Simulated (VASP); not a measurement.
The system is HgTe.

```
Hg Te
1.0
     4.52339    0.00000    0.00000
    -2.26169    3.91737    0.00000
     0.00000    0.00000   10.25300
Hg Te
3 3
Direct
  0.34860 0.34860 0.00000
  0.00000 0.65140 0.66667
  0.65140 0.00000 0.33333
  0.45631 0.45631 0.50000
  0.00000 0.54369 0.16667
  0.54369 0.00000 0.83333
```

Base run:

```yaml
Program: VASP 6.6.1
Functional: PBE
Dispersion: D3(BJ)
Potentials_or_basis: VASP PAW PBE potentials, release 64 (Hg, Te)
Cutoff: 520 eV
k_mesh: 12 × 12 × 4
Occupations: gaussian, width 0.02 eV
Spin: no spin polarisation
```

Its results: band gap on the k mesh 0.41 eV, indirect (least direct gap 0.62 eV); pressure 0.1 GPa; largest force 0.026 eV/Å.

The run is repeated on the same cell with these changes: functional from PBE to PBEsol; dispersion from D3(BJ) to none. What comes out?

Band gap on the k mesh 0.39 eV, indirect (least direct gap 0.59 eV); pressure -0.7 GPa; largest force 0.091 eV/Å.

Several settings changed at once, so the effect can't be laid on one alone.

Caveats: spin-orbit coupling is left out, which moves the levels of the heavy elements; the PAW data sets were made with another functional, which shifts forces and pressure a little (some runs).

A k mesh can miss the band edges.

Wall time of the runs with 6 atoms in the input: PBE+D3(BJ) single point, 15 min on one MPI rank of AMD EPYC 7R43 (Zen 3); PBEsol single point, 20 min on one MPI rank of AMD EPYC 7R13. Launch command: `mpirun -np 1 vasp_std > vasp.out`. This isn't a like-for-like benchmark. The hosts were shared, so the times are rough.
